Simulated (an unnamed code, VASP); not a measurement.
One calculation of GaW, two programs

```
CELL_PARAMETERS angstrom
3.12694 0.00000 0.00000
0.00000 3.12694 0.00000
0.00000 0.00000 3.12694
ATOMIC_POSITIONS crystal
Ga 0.50000 0.50000 0.50000
W 0.00000 0.00000 0.00000
```

Change from the starting cell: species swapped into the ZrRu type (Pm-3m, No. 221).

Alike in both runs: functional PBE; k mesh 18 × 18 × 18; occupations gaussian, width 0.1 eV; no spin polarisation.

The unnamed code relaxed the structure, and its values are those at the end. VASP's run is a single point on that final structure, the one shown.

|  | VASP | unnamed code |
| --- | --- | --- |
| version | VASP 6.6.1 | unnamed code |
| potentials or method | VASP PAW PBE potentials, release 64 (Ga_d, W_sv) | scalar-relativistic, plane waves, PAW |
| plane-wave cutoff (eV) | 520 | 420 |
| valence electrons in the cell | 27 | 27 |

VASP gave:

* gap on the k mesh at the Fermi level (eV): none
* pressure (GPa): 0.5

**Question.** What did the unnamed code give for the same quantities?

**Answer.** gap on the k mesh at the Fermi level (eV): none; pressure (GPa): 0.0.

A gap of «none» marks a metal or a gap that the smearing closes. The functional is the same, so the differences come from potentials, cutoffs and numerics.

Spin-orbit coupling is off throughout.

Cost of the runs:

|  | unnamed code | VASP |
| --- | --- | --- |
| wall time | 13 s | not given |
| run on | 1 thread | 1 core |
| processor | AMD EPYC 9R45 (Zen 5) | AMD EPYC 9R45 (Zen 5) |
| launch command | `dft run input.yaml --threads 1 --pin off --max-ram 2560MiB --backend cpu --events-out ev --progress --plain --runs-dir out` | `mpirun -np 1 vasp_std > vasp.out` |

Each time is that of a single run on a host shared with other jobs, which can slow it. The unnamed code's time covers its whole relaxation, of 4 steps. The unnamed code was a development build.
